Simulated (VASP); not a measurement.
# KCoF3 (Pm-3m) in VASP: further runs, part 2 of 2

VASP 6.6.1. The steps go on from the part before.

## (4) Single point, LDA+U, collinear spin, ferromagnetic start

INCAR reads:

```
ALGO     = Normal         # electronic algorithm
EDIFF    = 1E-6           # SCF threshold, eV
ENCUT    = 520            # plane-wave cutoff, eV
ISIF     = 2              # what is computed and relaxed
ISMEAR   = 0              # smearing method
ISPIN    = 2              # spin polarisation
LASPH    = T              # aspherical terms in the spheres
LCHARG   = F              # write CHGCAR
LDAU     = T              # DFT+U
LDAUJ    = 0 0 0        
LDAUL    = -1 2 -1        # shell
LDAUPRINT= 1            
LDAUTYPE = 2            
LDAUU    = 0 3 0          # U, eV
LMAXMIX  = 4              # l up to which the mixer works
LORBIT   = 11             # projections on sites
LREAL    = F              # projectors in reciprocal space
LWAVE    = F              # write WAVECAR
MAGMOM   = 0 2.86 0.08 0.08 0.08 # initial moments
NBANDS   = 32             # bands
NELM     = 150            # most SCF steps
PREC     = Accurate       # precision mode
SIGMA    = 0.05           # smearing width, eV
```

KPOINTS reads:

```
k-points
0
Gamma
  5 5 5
```

POSCAR reads:

```
KCoF3
1.0
    4.0709990000      0.0000000000      0.0000000000
    0.0000000000      4.0709990000      0.0000000000
    0.0000000000      0.0000000000      4.0709990000
K Co F
1 1 3
Direct
    0.0000000000      0.0000000000      0.0000000000
    0.5000000000      0.5000000000      0.5000000000
    0.0000000000      0.5000000000      0.5000000000
    0.5000000000      0.0000000000      0.5000000000
    0.5000000000      0.5000000000      0.0000000000
```

Potentials or basis: VASP PAW LDA potentials, release 64 (K_sv, Co, F).

The run is started by

```bash
$ cat potpaw_LDA.64/K_sv/POTCAR potpaw_LDA.64/Co/POTCAR potpaw_LDA.64/F/POTCAR > POTCAR
$ mpirun -np 1 vasp_std > vasp.out
```

OUTCAR:

```text
EDIFF = 1E-6
   ENCUT = 520
   ISIF = 2
   ISMEAR = 0
   ISPIN = 2
   LASPH = T
   LORBIT = 11
   LREAL = F
   NELM = 150
   PREC = Accurate

 ion  position               nearest neighbor table
   1  0.000  0.000  0.000-
   2  0.500  0.500  0.500-   3 2.04   4 2.04   5 2.04   5 2.04   4 2.04   3 2.04
   3  0.000  0.500  0.500-   2 2.04   2 2.04
   4  0.500  0.000  0.500-   2 2.04   2 2.04
   5  0.500  0.500  0.000-   2 2.04   2 2.04

  LATTYP: Found a simple cubic cell.
 ALAT       =     4.0709990000

  Lattice vectors:

 A1 = (   4.0709990000,   0.0000000000,   0.0000000000)
 A2 = (   0.0000000000,   4.0709990000,   0.0000000000)
 A3 = (   0.0000000000,   0.0000000000,   4.0709990000)

Analysis of symmetry for initial positions (statically):
=====================================================================
 Subroutine PRICEL returns:
 Original cell was already a primitive cell.

 Routine SETGRP: Setting up the symmetry group for a
 simple cubic supercell.

 Subroutine GETGRP returns: Found 48 space group operations
 (whereof 48 operations were pure point group operations)
 out of a pool of 48 trial point group operations.

The static configuration has the point symmetry O_h .

Analysis of symmetry for dynamics (positions and initial velocities):
=====================================================================
 Subroutine PRICEL returns:
 Original cell was already a primitive cell.

 Routine SETGRP: Setting up the symmetry group for a
 simple cubic supercell.

 Subroutine GETGRP returns: Found 48 space group operations
 (whereof 48 operations were pure point group operations)
 out of a pool of 48 trial point group operations.

The dynamic configuration has the point symmetry O_h .

Analysis of structural, dynamic, and magnetic symmetry:
=====================================================================
 Subroutine PRICEL returns:
 Original cell was already a primitive cell.

 Routine SETGRP: Setting up the symmetry group for a
 simple cubic supercell.

 Subroutine GETGRP returns: Found 48 space group operations
 (whereof 48 operations were pure point group operations)
 out of a pool of 48 trial point group operations.

The overall configuration has the point symmetry O_h .

 Subroutine INISYM returns: Found 48 space group operations
 (whereof 48 operations are pure point group operations),
 and found     1 'primitive' translations

----------------------------------------------------------------------------------------

                                     Primitive cell

  volume of cell :      67.4688

[... 131 lines left out ...]
  0.0000  0.0000 -0.0000  0.9697 -0.0000
  0.0000  0.0000 -0.0000 -0.0000  1.0153

spin component  2

  0.6633  0.0000 -0.0000 -0.0000 -0.0000
  0.0000  0.6633 -0.0000 -0.0000 -0.0000
 -0.0000 -0.0000  0.1143  0.0000 -0.0000
 -0.0000 -0.0000  0.0000  0.6633 -0.0000
 -0.0000 -0.0000 -0.0000 -0.0000  0.1143

 occupancies and eigenvectors

  o =  0.1143  v =  0.0000  0.0000  0.0000  0.0000  0.0000  0.0000  0.0000  0.9999 -0.0000  0.0114      0.0000  0.0000  0.0000  0.0000  0.0000  0.0000  0.0000  0.0000  0.0000  0.0000
  o =  0.1143  v =  0.0000  0.0000  0.0000  0.0000  0.0000  0.0000 -0.0000  0.0114  0.0000 -0.9999      0.0000  0.0000  0.0000  0.0000  0.0000  0.0000  0.0000  0.0000  0.0000  0.0000
  o =  0.6633  v =  0.0000  0.0000  0.0000  0.0000  0.0000  0.0000 -0.9757  0.0000  0.2190 -0.0000      0.0000  0.0000  0.0000  0.0000  0.0000  0.0000  0.0000  0.0000  0.0000  0.0000
  o =  0.6633  v =  0.0000  0.0000  0.0000  0.0000  0.0000  0.0000 -0.2190 -0.0000 -0.9757 -0.0000      0.0000  0.0000  0.0000  0.0000  0.0000  0.0000  0.0000  0.0000  0.0000  0.0000
  o =  0.6633  v =  0.0000  0.0000  0.0000  0.0000  0.0000  1.0000  0.0000  0.0000  0.0000  0.0000      0.0000  0.0000  0.0000  0.0000  0.0000  0.0000  0.0000  0.0000  0.0000  0.0000
  o =  0.9697  v =  1.0000  0.0000  0.0000  0.0000  0.0000  0.0000  0.0000  0.0000  0.0000  0.0000      0.0000  0.0000  0.0000  0.0000  0.0000  0.0000  0.0000  0.0000  0.0000  0.0000
  o =  0.9697  v =  0.0000 -0.2688 -0.0000 -0.9632 -0.0000  0.0000  0.0000  0.0000  0.0000  0.0000      0.0000  0.0000  0.0000  0.0000  0.0000  0.0000  0.0000  0.0000  0.0000  0.0000
  o =  0.9697  v =  0.0000 -0.9632  0.0000  0.2688 -0.0000  0.0000  0.0000  0.0000  0.0000  0.0000      0.0000  0.0000  0.0000  0.0000  0.0000  0.0000  0.0000  0.0000  0.0000  0.0000
  o =  1.0153  v =  0.0000 -0.0000  0.0048 -0.0000  1.0000  0.0000  0.0000  0.0000  0.0000  0.0000      0.0000  0.0000  0.0000  0.0000  0.0000  0.0000  0.0000  0.0000  0.0000  0.0000
  o =  1.0153  v =  0.0000 -0.0000 -1.0000  0.0000  0.0048  0.0000  0.0000  0.0000  0.0000  0.0000      0.0000  0.0000  0.0000  0.0000  0.0000  0.0000  0.0000  0.0000  0.0000  0.0000

 number of electron      38.9999965 magnetization       3.0000061

 Free energy of the ion-electron system (eV)
  ---------------------------------------------------
  ext. energy  EPLUGINS =         0.00000000
  ---------------------------------------------------
  free energy    TOTEN  =       -25.42686952 eV

  energy without entropy =      -25.41340255  energy(sigma->0) =      -25.42013604

 E-fermi :   1.6187     XC(G=0): -10.5184

 val. band max:        1.6168441975   @ k =   0.4000   0.2000   0.0000
 cond. band min:       1.6227685102   @ k =   0.4000   0.4000   0.2000
 fundamental gap:      0.0059243127
 Fermi energy:         1.6186936495

 spin component 1

 k-point     1 :       0.0000    0.0000    0.0000
  band No.  band energies     occupation
      1     -26.7720      1.00000
      2     -21.3851      1.00000
      3     -20.8442      1.00000
      4     -20.8442      1.00000
      5     -10.5020      1.00000
      6     -10.5020      1.00000
[... 329 lines left out ...]
     30      13.4303      0.00000
     31      13.4303      0.00000
 Fermi energy:         1.6186936495

 spin component 2

 k-point     1 :       0.0000    0.0000    0.0000
  band No.  band energies     occupation
      1     -26.7719      1.00000
      2     -21.2288      1.00000
      3     -20.6263      1.00000
      4     -20.6263      1.00000
      5     -10.5014      1.00000
      6     -10.5014      1.00000
[... 329 lines left out ...]
     30      13.5149      0.00000
     31      13.5149      0.00000
 [bands above 31 left out]

------------------------ aborting loop because EDIFF is reached ----------------------------------------

  FORCE on cell =-STRESS in cart. coord.  units (eV):
  Direction    XX          YY          ZZ          XY          YZ          ZX
  --------------------------------------------------------------------------------------
  -------------------------------------------------------------------------------------
  Total       -3.2272179     -3.2272179     -3.2272179      0.0000000      0.0000000      0.0000000
  in kB      -76.6365401    -76.6365401    -76.6365401      0.0000000      0.0000000      0.0000000
  external PRESSURE =     -76.6365401 kB  Pullay stress =       0.0000000 kB

 VOLUME and BASIS-vectors are now :
 -----------------------------------------------------------------------------
  energy-cutoff  :      520.00
  volume of cell :       67.47
      direct lattice vectors                 reciprocal lattice vectors
     4.070999000  0.000000000  0.000000000     0.245639952  0.000000000  0.000000000
     0.000000000  4.070999000  0.000000000     0.000000000  0.245639952  0.000000000
     0.000000000  0.000000000  4.070999000     0.000000000  0.000000000  0.245639952

 POSITION                                       TOTAL-FORCE (eV/Angst)
 -----------------------------------------------------------------------------------
      0.00000      0.00000      0.00000         0.000000      0.000000      0.000000
      2.03550      2.03550      2.03550         0.000000      0.000000      0.000000
      0.00000      2.03550      2.03550         0.000000      0.000000      0.000000
      2.03550      0.00000      2.03550         0.000000      0.000000      0.000000
      2.03550      2.03550      0.00000         0.000000      0.000000      0.000000
 -----------------------------------------------------------------------------------
    total drift:                                0.000000      0.000000     -0.000000

  FREE ENERGIE OF THE ION-ELECTRON SYSTEM (eV)
  ---------------------------------------------------
  free  energy   TOTEN  =       -25.4268695182 eV

  energy  without entropy=      -25.4134025519  energy(sigma->0) =      -25.42013604

 total charge

# of ion       s       p       d       tot
------------------------------------------
    1        1.951   5.562   0.023   7.536
    2        0.265   0.343   7.134   7.743
    3        1.722   4.333   0.000   6.055
    4        1.722   4.333   0.000   6.055
    5        1.722   4.333   0.000   6.055
--------------------------------------------------
tot          7.383  18.904   7.157  33.444

 magnetization (x)

# of ion       s       p       d       tot
------------------------------------------
    1       -0.000  -0.000  -0.000  -0.001
    2        0.014   0.015   2.720   2.749
    3        0.005   0.073   0.000   0.078
    4        0.005   0.073   0.000   0.078
    5        0.005   0.073   0.000   0.078
--------------------------------------------------
tot          0.031   0.233   2.720   2.983
```

It took 49 s on 1 thread of Oxide Virtual Turin-like, shared host; peak memory 0.14 GiB.

What came out:

- Free energy: -25.4269 eV
- Pressure: -7.7 GPa
- Band gap on the k mesh: zero (filled and empty bands overlap)
- Net moment: 3.00 μB per cell
- Site moments: K -0.00; Co +2.75; F +0.08 μB
- Valence electrons inside the program's atomic spheres: K 7.54; Co 7.74; F 6.05

Eigenvalues of the final occupation matrices:
```tsv
site	spin	trace	eigenvalues
site 2 d	1	4.94	0.97 0.97 0.97 1.02 1.02
site 2 d	2	2.22	0.11 0.11 0.66 0.66 0.66
```

Caveat: the cell stands under tension; a cell with one magnetic atom can't hold antiferromagnetic order, which such compounds often take.
